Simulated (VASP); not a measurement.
# AlN (Cc) in VASP: notebook, part 2 of 2

VASP 6.6.1. The steps go on from the part before.

**3. Relaxation of the atoms, LDA (engineering shear strain xz -0.2000, normal strain along z +0.0133)**

INCAR reads:

```
PREC = Accurate
ENCUT = 520
EDIFF = 1E-6
ISMEAR = 0
SIGMA = 0.05
LREAL = F
LASPH = T
NELM = 60
ALGO = Normal
ISIF = 2
LWAVE = F
LCHARG = F
GGA = CA
IBRION = 2
NSW = 50
EDIFFG = -0.01
```

KPOINTS reads:

```
regular mesh
0
Gamma
  9 9 6
```

POSCAR reads:

```
AlN
1.0
    3.0886152983      0.0000000000     -0.3088615298
   -1.5443076491      2.6748193108      0.1544307649
   -0.4943584266      0.0000000000      5.0093339367
Al N
2 2
Direct
    0.3333333333      0.6666666667      0.0015210172
    0.6666666667      0.3333333333      0.5015210172
    0.3333333333      0.6666666667      0.3834789828
    0.6666666667      0.3333333333      0.8834789828
```

Potentials or basis: VASP PAW LDA potentials, release 64 (Al, N).

Started as:

```bash
$ cat potpaw_LDA.64/Al/POTCAR potpaw_LDA.64/N/POTCAR > POTCAR
$ mpirun -np 1 vasp_std > vasp.out
```

It took 2.2 min on 1 thread of Intel Xeon 6975P-C (Granite Rapids), shared host; peak memory 0.17 GiB.

It converged, with:

* Free energy: -32.2875 eV
* Energy gained by relaxing: 26.0 meV/atom
* Ionic steps: 11
* Pressure after relaxing: -1.5 GPa
* Largest force after relaxing: 0.005 eV/Å
* Band gap on the k mesh: 3.45 eV

Forces on the atoms (eV/Å):
```
Al  -0.003  0.004  0.000
Al  -0.003 -0.004  0.000
N    0.003  0.004  0.000
N    0.003 -0.004  0.000
```

Stress tensor (GPa, compression positive):
```
-7.24  0.00 20.98
 0.00  0.79  0.00
20.98  0.00  1.89
```

Step by step:
| step | energy change (eV) | largest force (eV/Å) | pressure (GPa) |
| --- | --- | --- | --- |
| 1 | 0.0000 | 1.4096 | 1.01 |
| 2 | -0.0571 | 0.8418 | -1.87 |
| 3 | -0.0993 | 0.2596 | -1.24 |
| 4 | -0.1029 | 0.0942 | -1.53 |
| 5 | -0.1030 | 0.0580 | -1.49 |
| 6 | -0.1034 | 0.0436 | -1.50 |
| 7 | -0.1038 | 0.0309 | -1.53 |
| 8 | -0.1039 | 0.0464 | -1.58 |
| 9 | -0.1040 | 0.0366 | -1.56 |
| 10 | -0.1040 | 0.0406 | -1.47 |
| 11 | -0.1041 | 0.0051 | -1.52 |

Final structure:
```yaml
crystal:
  lattice:
    - [3.08862, 0.00000, -0.30886]
    - [-1.54431, 2.67482, 0.15443]
    - [-0.49436, 0.00000, 5.00933]
  atoms:
    - { symbol: Al, position: [0.34471, 0.66505, 0.00530] }
    - { symbol: Al, position: [0.67966, 0.33495, 0.50530] }
    - { symbol: N, position: [0.32613, 0.67663, 0.37970] }
    - { symbol: N, position: [0.64950, 0.32337, 0.87970] }
```

Levels at points of the mesh, in eV from the valence-band top:
| k point | band 4 | band 5 | band 6 | band 7 | band 8 | band 9 | band 10 | band 11 | band 12 |
| --- | --- | --- | --- | --- | --- | --- | --- | --- | --- |
| (0.00, 0.00, 0.00) | -1.41 | -1.24 | -1.09 | -0.67 | 0.00 | 3.45 | 6.09 | 9.15 | 10.29 |
| (0.00, 0.00, 0.50) | -3.83 | -1.29 | -1.29 | -0.72 | -0.72 | 5.53 | 5.53 | 9.73 | 9.73 |

Caveat: the cell differs from its parent crystal (engineering shear strain xz -0.2000, normal strain along z +0.0133). A k mesh can miss the band edges.

**4. Relaxation of the atoms, LDA (engineering shear strain xz -0.3000, normal strain along z +0.0267)**

INCAR reads:

```
  ALGO = Normal
  EDIFF = 1E-6
  EDIFFG = -0.01
  ENCUT = 520
  IBRION = 2
  ISIF = 2
  ISMEAR = 0
  LASPH = T
  LCHARG = F
  LREAL = F
  LWAVE = F
  NELM = 100
  NSW = 50
  PREC = Accurate
  SIGMA = 0.05
```

KPOINTS reads:

```
k-points
0
Gamma
  9 9 6
```

POSCAR reads:

```
AlN
1.0
    3.0886152983      0.0000000000     -0.4632922947
   -1.5443076491      2.6748193108      0.2316461474
   -0.7415376399      0.0000000000      5.0755779659
Al N
2 2
Direct
    0.3333333333      0.6666666667      0.0015210172
    0.6666666667      0.3333333333      0.5015210172
    0.3333333333      0.6666666667      0.3834789828
    0.6666666667      0.3333333333      0.8834789828
```

Started as:

```bash
$ cat potpaw_LDA.64/Al/POTCAR potpaw_LDA.64/N/POTCAR > POTCAR
$ mpirun -np 1 vasp_std > vasp.out
```

It took 2.2 min on 1 thread of Intel Xeon 6975P-C (Granite Rapids), shared host; peak memory 0.18 GiB.

Results (log left out):

| Quantity | Value |
| --- | --- |
| Free energy | -31.6870 eV |
| Energy gained by relaxing | 71.0 meV/atom |
| Ionic steps | 11 |
| Pressure after relaxing | -3.6 GPa |
| Largest force after relaxing | 0.006 eV/Å |
| Band gap on the k mesh | 2.78 eV |

Forces on the atoms (eV/Å):
```
Al  -0.003  0.000 -0.001
Al  -0.003  0.000 -0.001
N    0.003 -0.005  0.001
N    0.003  0.005  0.001
```

Stress tensor (GPa, compression positive):
```
-15.98   0.00  27.76
  0.00   0.97   0.00
 27.76   0.00   4.16
```

The path:
```csv
step,energy change (eV),largest force (eV/Å),pressure (GPa)
1,0.0000,2.4447,2.29
2,-0.1205,1.6683,-3.37
3,-0.2595,0.5533,-2.51
4,-0.2779,0.2017,-3.52
5,-0.2782,0.1586,-3.44
6,-0.2802,0.0936,-3.52
7,-0.2815,0.1584,-3.67
8,-0.2828,0.1060,-3.66
9,-0.2839,0.0278,-3.64
10,-0.2839,0.0279,-3.64
11,-0.2840,0.0056,-3.62
```

Final structure:
```
Al N
1.0
     3.08862    0.00000   -0.46329
    -1.54431    2.67482    0.23165
    -0.74154    0.00000    5.07558
Al N
2 2
Direct
  0.35071 0.66269 0.01008
  0.68802 0.33731 0.51008
  0.32528 0.68930 0.37492
  0.63598 0.31070 0.87492
```

Levels at points of the mesh, in eV from the valence-band top:
| k point | band 6 | band 7 | band 8 | band 9 | band 10 | band 11 |
| --- | --- | --- | --- | --- | --- | --- |
| (0.00, 0.00, 0.00) | -1.27 | -0.80 | 0.00 | 2.78 | 5.60 | 8.28 |
| (0.00, 0.00, 0.50) | -1.58 | -0.75 | -0.75 | 4.74 | 4.74 | 9.48 |

Caveat: the cell differs from its parent crystal (engineering shear strain xz -0.3000, normal strain along z +0.0267).

**5. Relaxation of the atoms, LDA (engineering shear strain xz -0.1000, normal strain along z +0.0133)**

INCAR reads:

```
SYSTEM = AlN
ALGO = Normal
EDIFF = 1E-7
EDIFFG = -0.01
ENCUT = 520
GGA = CA
IBRION = 2
ISIF = 2
ISMEAR = 0
LASPH = .TRUE.
LCHARG = .FALSE.
LREAL = .FALSE.
LWAVE = .FALSE.
NELM = 60
NSW = 50
PREC = Accurate
SIGMA = 0.05
```

KPOINTS reads:

```
k-points
0
G
  9 9 6
  0 0 0
```

POSCAR reads:

```
AlN
1.0
    3.0886152983      0.0000000000     -0.1544307649
   -1.5443076491      2.6748193108      0.0772153825
   -0.2471792133      0.0000000000      5.0093339367
Al N
2 2
Direct
    0.3333333333      0.6666666667      0.0015210172
    0.6666666667      0.3333333333      0.5015210172
    0.3333333333      0.6666666667      0.3834789828
    0.6666666667      0.3333333333      0.8834789828
```

Started as:

```bash
$ cat potpaw_LDA.64/Al/POTCAR potpaw_LDA.64/N/POTCAR > POTCAR
$ mpirun -np 1 vasp_std > vasp.out
```

Wall time 69 s (1 thread of Intel Xeon 6975P-C (Granite Rapids), shared host); peak memory 0.18 GiB.

The run converged. Its results:

```yaml
Free_energy: -32.6952 eV
Energy_gained_by_relaxing: 6.1 meV/atom
Ionic_steps: 7
Pressure_after_relaxing: -1.9 GPa
Largest_force_after_relaxing: 0.009 eV/Å
Band_gap_on_the_k_mesh: 4.02 eV
```

Forces in eV/Å, atoms in the order of the input:
```
Al   0.005 -0.007 -0.003
Al   0.005  0.007 -0.003
N   -0.005  0.006  0.003
N   -0.005 -0.006  0.003
```

Stress tensor (GPa, compression positive):
```
-2.38  0.00 10.96
 0.00 -0.39  0.00
10.96  0.00 -2.82
```

The path:
```
step  energy change (eV)  largest force (eV/Å)  pressure (GPa)
   1              0.0000                0.6316           -1.23
   2             -0.0172                0.3231           -2.03
   3             -0.0238                0.0823           -1.85
   4             -0.0242                0.0299           -1.87
   5             -0.0242                0.0140           -1.87
   6             -0.0242                0.0106           -1.87
   7             -0.0242                0.0090           -1.86
```

Final structure:
```xyz
4
Lattice="3.0886 0.0000 -0.1544 -1.5443 2.6748 0.0772 -0.2472 0.0000 5.0093" Properties=species:S:1:pos:R:3 pbc="T T T"
Al    0.0173    1.7840    0.0160
Al    1.4380    0.8908    2.4435
N    -0.1125    1.7882    1.9126
N     1.3082    0.8866    4.3400
```

Levels at points of the mesh, in eV from the valence-band top:
```tsv
k point	band 6	band 7	band 8	band 9	band 10	band 11
(0.00, 0.00, 0.00)	-0.60	-0.37	0.00	4.02	6.53	10.04
(0.00, 0.00, 0.50)	-0.83	-0.55	-0.55	6.22	6.22	9.99
```

Caveat: the cell differs from its parent crystal (engineering shear strain xz -0.1000, normal strain along z +0.0133).

**6. Relaxation of the atoms, LDA (engineering shear strain xz -0.2000, normal strain along z +0.0267)**

INCAR reads:

```
SYSTEM = AlN
PREC = Accurate ; ENCUT = 520
EDIFF = 1E-7 ; ISMEAR = 0
SIGMA = 0.05 ; LREAL = .False.
LASPH = .True. ; NELM = 100
ALGO = Normal ; ISIF = 2
LWAVE = .False. ; LCHARG = .False.
IBRION = 2 ; NSW = 50
EDIFFG = -0.01
```

KPOINTS reads:

```
Automatic mesh
0
Gamma
  9 9 6
  0 0 0
```

POSCAR reads:

```
AlN
1.0
    3.0886152983      0.0000000000     -0.3088615298
   -1.5443076491      2.6748193108      0.1544307649
   -0.4943584266      0.0000000000      5.0755779659
Al N
2 2
Direct
    0.3333333333      0.6666666667      0.0015210172
    0.6666666667      0.3333333333      0.5015210172
    0.3333333333      0.6666666667      0.3834789828
    0.6666666667      0.3333333333      0.8834789828
```

Potentials or basis: VASP PAW LDA potentials, release 64 (Al, N).

Started as:

```bash
$ cat potpaw_LDA.64/Al/POTCAR potpaw_LDA.64/N/POTCAR > POTCAR
$ mpirun -np 1 vasp_std > vasp.out
```

Wall time 1.7 min (1 thread of Intel Xeon 6975P-C (Granite Rapids), shared host); peak memory 0.18 GiB.

The run converged. Its results:

* Free energy: -32.2920 eV
* Energy gained by relaxing: 27.2 meV/atom
* Ionic steps: 10
* Pressure after relaxing: -4.1 GPa
* Largest force after relaxing: 0.004 eV/Å
* Band gap on the k mesh: 3.41 eV

Forces in eV/Å, atoms in the order of the input:
```
Al   0.003  0.001 -0.001
Al   0.003 -0.001 -0.001
N   -0.003  0.002  0.001
N   -0.003 -0.002  0.001
```

Stress tensor (GPa, compression positive):
```
-8.21  0.00 20.09
 0.00 -0.61  0.00
20.09  0.00 -3.53
```

Step by step:
```
step  energy change (eV)  largest force (eV/Å)  pressure (GPa)
   1              0.0000                1.4154           -1.48
   2             -0.0656                0.7982           -4.52
   3             -0.1033                0.2803           -3.85
   4             -0.1077                0.0937           -4.15
   5             -0.1078                0.0593           -4.11
   6             -0.1082                0.0450           -4.11
   7             -0.1088                0.0313           -4.11
   8             -0.1088                0.0316           -4.11
   9             -0.1089                0.0234           -4.12
  10             -0.1089                0.0039           -4.12
```

Final structure:
```
Al N
1.0
     3.08862    0.00000   -0.30886
    -1.54431    2.67482    0.15443
    -0.49436    0.00000    5.07558
Al N
2 2
Direct
  0.34460 0.66504 0.00633
  0.67955 0.33496 0.50633
  0.32627 0.67669 0.37867
  0.64958 0.32331 0.87867
```

Levels at points of the mesh, in eV from the valence-band top:
```csv
k point,band 6,band 7,band 8,band 9,band 10,band 11
"(0.00, 0.00, 0.00)",-0.97,-0.56,0.00,3.41,6.18,9.09
"(0.00, 0.00, 0.50)",-1.15,-0.60,-0.60,5.55,5.55,9.65
```

Caveat: the cell differs from its parent crystal (engineering shear strain xz -0.2000, normal strain along z +0.0267). A k mesh can miss the band edges.

**7. The runs side by side**

| cell | gap on the mesh (eV) | pressure (GPa) | largest force (eV/Å) |
| --- | --- | --- | --- |
| atoms relaxed from a = 3.092, b = 3.090, c = 4.950 Å, angles 87.1, 95.7, 120.0°, 4 atoms | 4.09 | 0.8 | - |
| atoms relaxed from a = 3.104, b = 3.092, c = 5.034 Å, angles 84.3, 101.3, 120.1°, 4 atoms | 3.45 | -1.5 | 0.01 |
| atoms relaxed from a = 3.123, b = 3.097, c = 5.129 Å, angles 81.6, 106.8, 120.3°, 4 atoms | 2.78 | -3.6 | 0.01 |
| atoms relaxed from a = 3.092, b = 3.090, c = 5.015 Å, angles 87.2, 95.7, 120.0°, 4 atoms | 4.02 | -1.9 | 0.01 |
| atoms relaxed from a = 3.104, b = 3.092, c = 5.100 Å, angles 84.4, 101.3, 120.1°, 4 atoms | 3.41 | -4.1 | - |

Alike in all rows: task relaxation of the atoms; level LDA; potentials or basis VASP PAW LDA potentials, release 64 (Al, N); no spin polarisation; k mesh 9 × 9 × 6; cutoff (eV) 520; smearing gaussian 0.05 eV.

Absolute energies hang on the potentials; compare differences alone.
